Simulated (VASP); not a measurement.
# Mg2S (P-3m1) in VASP: settings compared

Mg2S is run at these levels: PBE, r2SCAN; tasks: single point, relaxation of cell and atoms.

Everything below comes from runs of VASP 6.6.1. Logs are shortened: lines on timing, memory, paths and dates and some standing lists are left out, and cuts for length are marked.

## (1) The cell of the first run

It takes space group P-3m1 (No. 164, trigonal). Conventional cell: a = 3.621 Å, b = 3.621 Å, c = 11.105 Å, α = 90.00°, β = 90.00°, γ = 120.00°. Mg (site symmetry -3m) has 6 S at 2.59 Å within 3.4 Å. Within 3.4 Å of Mg (site symmetry 3m) lie 3 S at 2.59 Å and 3 Mg at 3.25 Å. Within 4.3 Å of Mg (site symmetry -3m) lie 12 Mg at 3.25 to 3.62 Å. S (site symmetry 3m) has 6 Mg at 2.59 Å within 3.4 Å.

## (2) Single point, PBE

The input, INCAR:

```
SYSTEM = Mg2S
PREC = Accurate
ENCUT = 520
EDIFF = 1E-6
ISMEAR = 0
SIGMA = 0.1
LREAL = .False.
LASPH = .True.
NELM = 80
ALGO = Normal
ISIF = 2
LWAVE = .False.
LCHARG = .True.
GGA = PE
LELF = .True.
LVHAR = .True.
NBANDS = 19
```

The input, KPOINTS:

```
Automatic mesh
0
Gamma
  12 12 4
  0 0 0
```

The input, POSCAR:

```
Mg2S
1.0
    3.6213302845      0.0000000000      0.0000000000
   -1.8106651422      3.1361640218      0.0000000000
    0.0000000000      0.0000000000     11.1048815528
Mg S
4 2
Direct
    0.0000000000      0.0000000000      0.0000000000
    0.6666666667      0.3333333333      0.2756914339
    0.3333333333      0.6666666667      0.7243085661
    0.0000000000      0.0000000000      0.5000000000
    0.6666666667      0.3333333333      0.8621828588
    0.3333333333      0.6666666667      0.1378171412
```

Potentials or basis: VASP PAW PBE potentials, release 64 (Mg, S).

Started as:

```console
cat potpaw_PBE.64/Mg/POTCAR potpaw_PBE.64/S/POTCAR > POTCAR
mpirun -np 1 vasp_std > vasp.out
```

OUTCAR:

```text
SYSTEM = Mg2S
   PREC = Accurate
   ENCUT = 520
   EDIFF = 1E-6
   ISMEAR = 0
   LREAL = .False.
   LASPH = .True.
   NELM = 80
   ISIF = 2
   GGA = PE

 ion  position               nearest neighbor table
   1  0.000  0.000  0.000-   5 2.59   6 2.59   6 2.59   5 2.59   5 2.59   6 2.59
   2  0.667  0.333  0.276-   6 2.59   6 2.59   6 2.59   4 3.25   4 3.25   4 3.25
   3  0.333  0.667  0.724-   5 2.59   5 2.59   5 2.59   4 3.25   4 3.25   4 3.25
   4  0.000  0.000  0.500-   2 3.25   3 3.25   3 3.25   2 3.25   2 3.25   3 3.25
   5  0.667  0.333  0.862-   1 2.59   1 2.59   1 2.59   3 2.59   3 2.59   3 2.59
   6  0.333  0.667  0.138-   1 2.59   1 2.59   1 2.59   2 2.59   2 2.59   2 2.59

  LATTYP: Found a hexagonal cell.
 ALAT       =     3.6213302845
 C/A-ratio  =     3.0665199472

  Lattice vectors:

 A1 = (   3.6213302845,   0.0000000000,   0.0000000000)
 A2 = (  -1.8106651422,   3.1361640218,   0.0000000000)
 A3 = (   0.0000000000,   0.0000000000,  11.1048815528)

Analysis of symmetry for initial positions (statically):
=====================================================================
 Subroutine PRICEL returns:
 Original cell was already a primitive cell.

 Routine SETGRP: Setting up the symmetry group for a
 hexagonal supercell.

 Subroutine GETGRP returns: Found 12 space group operations
 (whereof 12 operations were pure point group operations)
 out of a pool of 24 trial point group operations.

The static configuration has the point symmetry D_3d.

Analysis of symmetry for dynamics (positions and initial velocities):
=====================================================================
 Subroutine PRICEL returns:
 Original cell was already a primitive cell.

 Routine SETGRP: Setting up the symmetry group for a
 hexagonal supercell.

 Subroutine GETGRP returns: Found 12 space group operations
 (whereof 12 operations were pure point group operations)
 out of a pool of 24 trial point group operations.

The dynamic configuration has the point symmetry D_3d.

 Subroutine INISYM returns: Found 12 space group operations
 (whereof 12 operations are pure point group operations),
 and found     1 'primitive' translations

----------------------------------------------------------------------------------------

                                     Primitive cell

  volume of cell :     126.1191

  direct lattice vectors                    reciprocal lattice vectors
     3.621330284  0.000000000  0.000000000     0.276141617  0.159430437  0.000000000
    -1.810665142  3.136164022  0.000000000     0.000000000  0.318860874  0.000000000
     0.000000000  0.000000000 11.104881553     0.000000000  0.000000000  0.090050488

  length of vectors
     3.621330284  3.621330284 11.104881553     0.318860874  0.318860874  0.090050488

  position of ions in fractional coordinates (direct lattice)
     0.000000000  0.000000000  0.000000000
     0.666666667  0.333333333  0.275691434
     0.333333333  0.666666667  0.724308566
     0.000000000  0.000000000  0.500000000
     0.666666667  0.333333333  0.862182859
     0.333333333  0.666666667  0.137817141

  ion indices of the primitive-cell ions
   primitive index   ion index
                 1           1
                 2           2
                 3           3
                 4           4
                 5           5
                 6           6

----------------------------------------------------------------------------------------

 KPOINTS: Automatic mesh

Automatic generation of k-mesh.
 Grid dimensions read from file:
 generate k-points for:   12   12    4

 Generating k-lattice:

  Cartesian coordinates                     Fractional coordinates (reciprocal lattice)
     0.023011801  0.013285870  0.000000000     0.083333333  0.000000000  0.000000000
     0.000000000  0.026571739  0.000000000     0.000000000  0.083333333  0.000000000
     0.000000000  0.000000000  0.022512622     0.000000000  0.000000000  0.250000000

  Length of vectors
     0.026571739  0.026571739  0.022512622

  Shift w.r.t. Gamma in fractional coordinates (k-lattice)
     0.000000000  0.000000000  0.000000000

 Subroutine IBZKPT returns following result:
 ===========================================

 Found     69 irreducible k-points:

 Following reciprocal coordinates:
            Coordinates               Weight
  0.000000  0.000000  0.000000      1.000000
  0.083333 -0.000000  0.000000      6.000000
  0.166667 -0.000000  0.000000      6.000000
  0.250000  0.000000  0.000000      6.000000
  0.333333 -0.000000  0.000000      6.000000
  0.416667  0.000000  0.000000      6.000000
[... 16 lines left out ...]
  0.166667 -0.000000  0.250000      6.000000
  0.000000  0.166667  0.250000      6.000000
 [... further k-points ...]
   k-points           NKPTS =     69   k-points in BZ     NKDIM =     69   number of bands    NBANDS=     19
   number of dos      NEDOS =    301   number of ions     NIONS =      6
   total plane-waves  NPLWV =  65856
   dimension x,y,z NGX =    28 NGY =   28 NGZ =   84
   dimension x,y,z NGXF=    56 NGYF=   56 NGZF=  168
   ions per type =               4   2
   NGX,Y,Z   is equivalent  to a cutoff of  12.85, 12.85, 12.58 a.u.
   NGXF,Y,Z  is equivalent  to a cutoff of  25.71, 25.71, 25.15 a.u.
 SYSTEM =  Mg2S
   PREC   = accura    normal or accurate (medium, high low for compatibility)
   ISTART =      0    job   : 0-new  1-cont  2-samecut
   ICHARG =      2    charge: 1-file 2-atom 10-const
   ISPIN  =      1    spin polarized calculation?
   LNONCOLLINEAR =      F non collinear calculations
   LSORBIT =      F    spin-orbit coupling
   LASPH  =      T    aspherical Exc in radial PAW
   ENCUT  =  520.0 eV  38.22 Ry    6.18 a.u.   6.73  6.73 20.65*2*pi/ulx,y,z
   NELM   =     80;   NELMIN=  2; NELMDL= -5     # of ELM steps
   EDIFF  = 0.1E-05   stopping-criterion for ELM
   LREAL  =      F    real-space projection
   EDIFFG = 0.1E-04   stopping-criterion for IOM
   NSW    =      0    number of steps for IOM
   IBRION =     -1    ionic relax: 0-MD 1-quasi-New 2-CG
   NFREE  =      0    steps in history (QN), initial steepest desc. (CG)
   ISIF   =      2    stress and relaxation
   ISYM   =      2    0-nonsym 1-usesym 2-fastsym
   POTIM  = 0.5000    time-step for ionic-motion
   TEBEG  =    0.0;   TEEND  =   0.0 temperature during run
   PSTRESS=    0.0 pullay stress
   NELECT =      20.0000    total number of electrons
   NUPDOWN=      -1.0000    fix difference up-down
   EMIN   =  10.00;   EMAX   =-10.00  energy-range for DOS
   EFERMI =   0.00;   METHOD = LEGACY
   ISMEAR =     0;   SIGMA  =   0.10  broadening in eV -4-tet -1-fermi 0-gaus
   EFERMI_NEDOS =   21; number of points for ismear=-14 and -15
   IALGO  =     38    algorithm
   IMIX   =      4    mixing-type and parameters
     AMIX     =   0.40;   BMIX     =  1.00
     AMIX_MAG =   1.60;   BMIX_MAG =  1.00
  volume/ion in A,a.u.               =      21.02       141.85
  Fermi-wavevector in a.u.,A,eV,Ry     =   0.886117  1.674519 10.683347  0.785204
  Thomas-Fermi vector in A             =   2.007241
   LORBIT       =      0    0 simple, 1 ext, 2 COOP (PROOUT), +10 PAW based schemes
   GGA     = PE    functional components
   LHFCALC =     F    Hartree Fock is set to
   AEXX    =    0.0000 exact exchange contribution
   IVDW    =     0    specifies the selected vdW correction
   LEPSILON=     F    determine dielectric tensor
   LRPA    =     F    only Hartree local field effects (RPA)
 non-spin polarized calculation
 Gauss-broadening in eV      SIGMA  =   0.10
  energy-cutoff  :      520.00
  volume of cell :      126.12
 maximum number of plane-waves:      3418
 NGX is ok and might be reduce to    28

 number of electron      20.0000002 magnetization

 Free energy of the ion-electron system (eV)
  ---------------------------------------------------
  ext. energy  EPLUGINS =         0.00000000
  ---------------------------------------------------
  free energy    TOTEN  =       -19.28878879 eV

  energy without entropy =      -19.28464340  energy(sigma->0) =      -19.28671609

 E-fermi :   3.8502     XC(G=0):  -8.8937

 val. band max:        3.8018594456   @ k =   0.3333   0.3333   0.0000
 cond. band min:       3.8858453054   @ k =   0.0000   0.4167   0.2500
 fundamental gap:      0.0839858598
 Fermi energy:         3.8502332886

 k-point     1 :       0.0000    0.0000    0.0000
  band No.  band energies     occupation
      1     -10.5596      2.00000
      2      -9.9442      2.00000
      3      -2.7350      2.00000
      4      -0.9524      2.00000
      5      -0.6756      2.00000
      6       1.6044      2.00000
[... 11 lines left out ...]
     18      10.3341      0.00000
     19      10.4682      0.00000

 k-point     2 :       0.0833   -0.0000    0.0000
  band No.  band energies     occupation
      1     -10.5004      2.00000
      2      -9.8971      2.00000
      3      -2.6495      2.00000
      4      -0.9079      2.00000
      5      -0.5986      2.00000
      6       1.2392      2.00000
[... 11 lines left out ...]
     18      10.3011      0.00000
     19      10.3893      0.00000

 k-point     3 :       0.1667   -0.0000    0.0000
  band No.  band energies     occupation
      1     -10.3298      2.00000
      2      -9.7642      2.00000
      3      -2.3999      2.00000
      4      -0.8391      2.00000
      5      -0.4232      2.00000
      6       0.4761      2.00000
[... 11 lines left out ...]
     18      10.0575      0.00000
     19      10.0794      0.00000

 k-point     4 :       0.2500    0.0000    0.0000
  band No.  band energies     occupation
      1     -10.0710      2.00000
      2      -9.5731      2.00000
      3      -2.0152      2.00000
      4      -1.1136      2.00000
      5      -0.6619      2.00000
      6       0.1082      2.00000
[... 11 lines left out ...]
     18       9.8934      0.00000
     19      10.3158      0.00000

 k-point     5 :       0.3333   -0.0000    0.0000
  band No.  band energies     occupation
      1      -9.7689      2.00000
      2      -9.3739      2.00000
      3      -1.8381      2.00000
      4      -1.6511      2.00000
      5      -1.1578      2.00000
      6       0.1576      2.00000
[... 11 lines left out ...]
     18       9.3323      0.00000
     19      10.5124      0.00000
[... 334 lines left out ...]
      2      -9.8974      2.00000
      3      -2.5791      2.00000
      4      -1.3973      2.00000
      5       0.0286      2.00000
      6       1.2257      2.00000
[... 11 lines left out ...]
     18      10.3472      0.00000
     19      10.5442      0.00000

 k-point    22 :       0.0000    0.0833    0.2500
  band No.  band energies     occupation
      1     -10.5002      2.00000
      2      -9.8974      2.00000
      3      -2.5790      2.00000
      4      -1.3971      2.00000
      5       0.0244      2.00000
      6       1.2491      2.00000
[... 11 lines left out ...]
     18      10.2253      0.00000
     19      10.3779      0.00000

 k-point    23 :       0.1667   -0.0000    0.2500
  band No.  band energies     occupation
      1     -10.3297      2.00000
      2      -9.7645      2.00000
      3      -2.3370      2.00000
      4      -1.2167      2.00000
      5       0.0458      2.00000
      6       0.3748      2.00000
[... 11 lines left out ...]
     18      10.0124      0.00000
     19      10.2836      0.00000

 k-point    24 :       0.0000    0.1667    0.2500
  band No.  band energies     occupation
      1     -10.3297      2.00000
      2      -9.7645      2.00000
      3      -2.3364      2.00000
      4      -1.2125      2.00000
      5      -0.0582      2.00000
      6       0.5951      2.00000
[... 11 lines left out ...]
     18      10.0753      0.00000
     19      10.2653      0.00000

 [... further k-points ...]

------------------------ aborting loop because EDIFF is reached ----------------------------------------

  FORCE on cell =-STRESS in cart. coord.  units (eV):
  Direction    XX          YY          ZZ          XY          YZ          ZX
  --------------------------------------------------------------------------------------
  -------------------------------------------------------------------------------------
  Total       -0.1536362     -0.1536362     -0.1662640     -0.0000000     -0.0000000      0.0000000
  in kB       -1.9517455     -1.9517455     -2.1121651     -0.0000000     -0.0000000      0.0000000
  external PRESSURE =      -2.0052187 kB  Pullay stress =       0.0000000 kB

 VOLUME and BASIS-vectors are now :
 -----------------------------------------------------------------------------
  energy-cutoff  :      520.00
  volume of cell :      126.12
      direct lattice vectors                 reciprocal lattice vectors
     3.621330284  0.000000000  0.000000000     0.276141617  0.159430437  0.000000000
    -1.810665142  3.136164022  0.000000000     0.000000000  0.318860874  0.000000000
     0.000000000  0.000000000 11.104881553     0.000000000  0.000000000  0.090050488

 POSITION                                       TOTAL-FORCE (eV/Angst)
 -----------------------------------------------------------------------------------
      0.00000      0.00000      0.00000        -0.000000      0.000000     -0.000000
      1.81067      1.04539      3.06152        -0.000000     -0.000000     -0.006026
     -0.00000      2.09078      8.04336        -0.000000      0.000000      0.006026
      0.00000      0.00000      5.55244        -0.000000      0.000000     -0.000000
      1.81067      1.04539      9.57444         0.000000      0.000000      0.002919
     -0.00000      2.09078      1.53044        -0.000000      0.000000     -0.002919
 -----------------------------------------------------------------------------------
    total drift:                                0.000000     -0.000000      0.000000

  FREE ENERGIE OF THE ION-ELECTRON SYSTEM (eV)
  ---------------------------------------------------
  free  energy   TOTEN  =       -19.2887887915 eV

  energy  without entropy=      -19.2846433982  energy(sigma->0) =      -19.28671609
```

Run time: 92 s. Hardware: 1 thread of Intel Xeon 6975P-C (Granite Rapids), shared host; peak memory 0.32 GiB.

What came out:

```yaml
Free_energy: -19.2888 eV
Pressure: -0.2 GPa
Largest_force: 0.006 eV/Å
Band_gap_on_the_k_mesh: zero (bands 10 and 11 overlap by 0.24 eV)
```

Forces on the atoms (eV/Å):
```
Mg   0.000  0.000  0.000
Mg   0.000  0.000 -0.006
Mg   0.000  0.000  0.006
Mg   0.000  0.000  0.000
S    0.000  0.000  0.003
S    0.000  0.000 -0.003
```

Levels at points of the mesh, in eV from the Fermi level:
| k point | band 7 | band 8 | band 9 | band 10 | band 11 | band 12 | band 13 | band 14 |
| --- | --- | --- | --- | --- | --- | --- | --- | --- |
| (0.00, 0.00, 0.00) | -2.25 | -1.97 | -1.97 | -1.18 | 1.18 | 3.06 | 4.00 | 5.64 |
| (0.50, 0.00, 0.00) | -3.27 | -2.78 | -1.40 | -1.14 | 0.16 | 0.76 | 2.44 | 2.93 |
| (0.00, 0.00, 0.50) | -2.25 | -2.20 | -1.97 | -1.97 | 2.40 | 2.86 | 3.35 | 5.64 |
| (0.50, 0.00, 0.50) | -3.27 | -2.78 | -1.49 | -1.33 | 0.45 | 1.24 | 1.99 | 2.81 |

Caveat: semilocal functionals underestimate gaps, and a narrow one can read as zero.

(Continued in part 2 of 2.)

The gap in the log of VASP goes by the Fermi energy; the results here count the filled bands.